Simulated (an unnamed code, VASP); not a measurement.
BaTiO3 in VASP and in the unnamed code

```
CELL_PARAMETERS angstrom
4.00822 0.00000 0.00000
0.00000 2.75835 2.88592
0.00000 -2.75835 2.88592
ATOMIC_POSITIONS crystal
Ba 0.00000 0.00808 0.00808
Ti 0.50000 0.51971 0.51971
O 0.00000 0.49163 0.49163
O 0.50000 0.49381 0.98300
O 0.50000 0.98300 0.49381
```

Change from the starting cell: strain -0.0400 x Voigt [0, 1, 0, 0, 0, 0], atoms carried along.

Alike in both runs: task single point; functional PBE; k mesh 6 × 6 × 6; occupations gaussian, width 0.05 eV; no spin polarisation; Hubbard terms Ti d U = 4.0 eV.

|  | VASP | unnamed code |
| --- | --- | --- |
| version | VASP 6.6.1 | unnamed code |
| potentials or method | VASP PAW PBE potentials, release 64 (Ba_sv, Ti_sv, O_h) | scalar-relativistic, plane waves, PAW |
| plane-wave cutoff (eV) | 1340 | 420 |
| valence electrons in the cell | 40 | 40 |

VASP gave:

```
gap on the k mesh at the Fermi level (eV)                     : 2.53
least direct gap on the mesh (eV)                             : 2.80
pressure (GPa)                                                : 11.2
traceless stress, the component that is largest in VASP (GPa) : 7.08
rms of the force components (eV/Å)                            : 0.458
```

Q: Which values does the unnamed code return?

A: gap on the k mesh at the Fermi level (eV): 2.57; least direct gap on the mesh (eV): 2.83; pressure (GPa): 7.3; traceless stress, the component that is largest in VASP (GPa): 6.48; rms of the force components (eV/Å): 0.219.

The programs project onto different local orbitals, so the same U acts differently, and such runs can settle in different states. Atom by atom the forces differ by 0.243 eV/Å (rms over components).

Neither program's run includes spin-orbit coupling.

Time and hardware:

- unnamed code: 15 s of wall time on 1 thread of an Intel Xeon Platinum 8259CL (Skylake/Cascade Lake), started by `dft run input.yaml --threads 1 --pin off --max-ram 2560MiB --backend cpu --events-out ev --progress --plain --runs-dir out`.

Each run was timed once on a shared host, so it is rough. A time includes anything else that the run computed. The unnamed code was a development build.
